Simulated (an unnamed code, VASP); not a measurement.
# One calculation of MgCd2S3, two programs

```
Mg Cd S
1.0
     3.82710    0.00000    0.00000
    -1.91355    3.31437    0.00000
     0.00000    0.00000    9.37956
Mg Cd S
1 2 3
Cartesian
  0.0000 0.0000 4.6898
  1.9136 1.1048 1.6053
  0.0000 2.2096 7.7743
  1.9136 1.1048 6.1527
  0.0000 2.2096 3.2269
  0.0000 0.0000 0.0000
```

Change from the starting cell: species swapped into the Ca2H3Br type (P-3m1, No. 164).

Alike in both runs: functional PBE; k mesh 12 × 12 × 4; occupations gaussian, width 0.02 eV; no spin polarisation.

The unnamed code relaxed the structure, and its values are those at the end. VASP's run is a single point on that final structure, the one shown.

|  | VASP | unnamed code |
| --- | --- | --- |
| version | VASP 6.6.1 | unnamed code |
| potentials or method | VASP PAW PBE potentials, release 64 (Mg, Cd, S) | scalar-relativistic, plane waves, PAW |
| plane-wave cutoff (eV) | 520 | 420 |
| valence electrons in the cell | 44 | 68 |

The unnamed code gave:

| Item | Value |
| --- | --- |
| gap on the k mesh at the Fermi level (eV) | 0.92 |
| least direct gap on the mesh (eV) | 1.46 |
| pressure (GPa) | 0.0 |
| rms of the force components (eV/Å) | 0.002 |

Estimate VASP's values.

gap on the k mesh at the Fermi level (eV): 0.91; least direct gap on the mesh (eV): 1.45; pressure (GPa): 0.2; rms of the force components (eV/Å): 0.018.

With one functional, cell and mesh, what is left measures potentials, basis and numerics. VASP's potentials hold 44 valence electrons a cell and the unnamed code's 68, so a difference there can come from the potentials and not from the codes.

Time and hardware:

- unnamed code: 76 s of wall time on 1 thread of an Intel Xeon at 2.5 GHz (Skylake/Cascade Lake), started by `dft run input.yaml --threads 1 --pin off --max-ram 2560MiB --backend cpu --events-out ev --progress --plain --runs-dir out`.

Each run was timed once on a host shared with other jobs, which can slow it. The unnamed code's time covers its whole relaxation, of 2 steps. The unnamed code was a development build. These times show the scale of the cost.
